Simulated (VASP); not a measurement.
# Ir: single point with PBE

Crystal: Ir.

```
Ir
1.0
     0.00000    1.93778    1.93778
     1.93778    0.00000    1.93778
     1.93778    1.93778    0.00000
Ir
1
Direct
  0.00000 0.00000 0.00000
```

```json
{"Program": "VASP 6.6.1", "Task": "single point", "Functional": "PBE", "Potentials or basis": "VASP PAW PBE potentials, release 64 (Ir)", "Cutoff": "500 eV", "k mesh": "8 × 8 × 8", "Occupations": "gaussian, width 0.1 eV", "Spin": "no spin polarisation"}
```

```yaml
Pressure: 0.5 GPa
Band_gap_on_the_k_mesh: zero (an odd number of electrons rules out a gap without spin polarisation)
```

Levels at points of the mesh, in eV from the Fermi level:
```tsv
k point	band 1	band 2	band 3	band 4	band 5	band 6	band 7	band 8
(0.00, 0.00, 0.00)	-10.87	-3.77	-3.77	-3.77	-1.19	-1.19	14.31	19.75
(0.50, 0.00, 0.00)	-7.86	-3.86	-3.86	-0.73	0.80	0.80	6.93	13.86
(0.50, 0.50, 0.00)	-7.63	-7.09	0.78	1.35	1.35	1.65	10.08	11.53
```

It took 5.4 s on 1 thread of Intel Xeon 8481C, with other jobs on the host, peak memory 0.12 GiB.

Caveat: spin-orbit coupling is left out, which moves the levels of the heavy elements.
